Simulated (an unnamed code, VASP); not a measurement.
## One calculation of In2SiS, two programs

```
In Si S
1.0
     4.75135    0.00000    0.00000
    -2.37568    4.11479    0.00000
     0.00000    0.00000    5.57431
In Si S
2 1 1
Direct
  0.33333 0.66667 0.00000
  0.00000 0.00000 0.00000
  0.00000 0.00000 0.50000
  0.66667 0.33333 0.50000
```

Alike in both runs: functional PBE; k mesh 12 × 12 × 8; occupations gaussian, width 0.1 eV; no spin polarisation.

The unnamed code relaxed the structure, and its values are those at the end. VASP's run is a single point on that final structure, the one shown.

|  | VASP | unnamed code |
| --- | --- | --- |
| version | VASP 6.6.1 | unnamed code |
| potentials or method | VASP PAW PBE potentials, release 64 (In_d, Si, S) | scalar-relativistic, plane waves, PAW |
| plane-wave cutoff (eV) | 520 | 420 |
| valence electrons in the cell | 36 | 36 |

|  | VASP | unnamed code | unnamed code less VASP |
| --- | --- | --- | --- |
| gap on the k mesh at the Fermi level (eV) | none | none | - |
| pressure (GPa) | 0.0 | 0.0 | +0.03 |

A gap of «none» marks a metal or a gap that the smearing closes.

Run times:

- unnamed code: 101 s of wall time on 1 thread of an Arm Neoverse V2, started by `dft run input.yaml --threads 1 --pin off --max-ram 2560MiB --backend cpu --events-out ev --progress --plain --runs-dir out`.

Each run was timed once on a host shared with other jobs, which can slow it. The unnamed code's time covers its whole relaxation, of 5 steps. The unnamed code was a development build. These times show the scale of the cost.
